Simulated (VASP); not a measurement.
**ScAl2N3: single point with PBE**

Crystal: ScAl2N3.

```
Sc Al N
1.0
     3.08621    0.00000    0.00000
    -1.54310    2.67273    0.00000
     0.00000    0.00000    8.18132
Sc Al N
1 2 3
Direct
  0.00000 0.00000 0.54929
  0.33333 0.66667 0.88961
  0.33333 0.66667 0.21526
  0.66667 0.33333 0.43029
  0.66667 0.33333 0.11062
  0.00000 0.00000 0.80492
```

```
Program             : VASP 6.6.1
Task                : single point
Functional          : PBE
Potentials or basis : VASP PAW PBE potentials, release 64 (Sc_sv, Al, N)
Cutoff              : 600 eV
k mesh              : 4 × 4 × 2
Occupations         : gaussian, width 0.15 eV
Spin                : no spin polarisation
```

```
Pressure               : 0.3 GPa
Largest force          : 0.129 eV/Å
Band gap on the k mesh : 2.02 eV, direct
```

Forces on the atoms (eV/Å):
```
Sc   0.000  0.000  0.020
Al   0.000  0.000 -0.038
Al   0.000  0.000 -0.028
N    0.000  0.000 -0.129
N    0.000  0.000  0.048
N    0.000  0.000  0.128
```

Stress tensor (GPa, compression positive):
```
0.34 0.00 0.00
0.00 0.34 0.00
0.00 0.00 0.25
```

Levels at points of the mesh, in eV from the valence-band top:
| k point | band 14 | band 15 | band 16 | band 17 | band 18 | band 19 |
| --- | --- | --- | --- | --- | --- | --- |
| (0.00, 0.00, 0.00) | -0.54 | -0.19 | -0.19 | 2.16 | 4.25 | 4.25 |
| (0.50, 0.00, 0.00) | -1.35 | -0.78 | -0.66 | 2.41 | 2.85 | 4.47 |
| (0.00, 0.00, 0.50) | -0.50 | -0.23 | -0.23 | 2.86 | 4.13 | 4.25 |
| (0.50, 0.00, 0.50) | -1.27 | -1.05 | -0.45 | 2.25 | 3.19 | 3.86 |

Run time: 15 s on 1 thread of AMD EPYC 9R45 96-Core Processor (Zen 5), with other jobs on the host, peak memory 0.19 GiB.

Caveat: the k points lie up to 0.59 Å⁻¹ apart. A k mesh can miss the band edges.
